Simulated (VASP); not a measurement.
GdPd3, 4 atoms in the cell. It takes space group Pm-3m (No. 221, cubic). The conventional cell has a = 4.080 Å, b = 4.080 Å, c = 4.080 Å, α = 90.00°, β = 90.00°, γ = 90.00°. Gd (site symmetry m-3m) has 12 Pd at 2.88 Å within 3.8 Å. Pd (site symmetry 4/mmm) has 4 Gd at 2.88 Å and 8 Pd at 2.88 Å within 3.8 Å. 

```yaml
Program: VASP 6.6.1
Task: relaxation of volume and atoms at fixed shape
Functional: PBEsol
Potentials_or_basis: VASP PAW PBE potentials, release 64 (Gd, Pd)
Cutoff: 600 eV
k_mesh: 6 × 6 × 6
Occupations: fermi-dirac, width 0.1 eV
Spin: collinear spin, ferromagnetic start
Starting_moments: "[7.0, 0.0, 0.0, 0.0] μB"
Dipole_correction: no
Further_INCAR_settings: ALGO = Normal; EDIFF = 1e-06; IBRION = 2; EDIFFG = -0.01; NSW = 80; ISIF = 8
```

Potentials or basis: VASP PAW PBE potentials, release 64 (Gd, Pd).

Run with:

```console
$ cat potpaw_PBE.64/Gd/POTCAR potpaw_PBE.64/Pd/POTCAR > POTCAR
$ mpirun -np 1 vasp_std > vasp.out
```

Hardware: 1 thread of Intel(R) Xeon(R) Platinum 8488C (Sapphire Rapids), with other jobs on the host.

Problem. Estimate the wall time of this run.

Solution. It took 3.7 min on 1 thread of Intel(R) Xeon(R) Platinum 8488C (Sapphire Rapids), with other jobs on the host, peak memory 0.3 GiB. Counts: scf iterations 36, k points 20, ion steps 3.
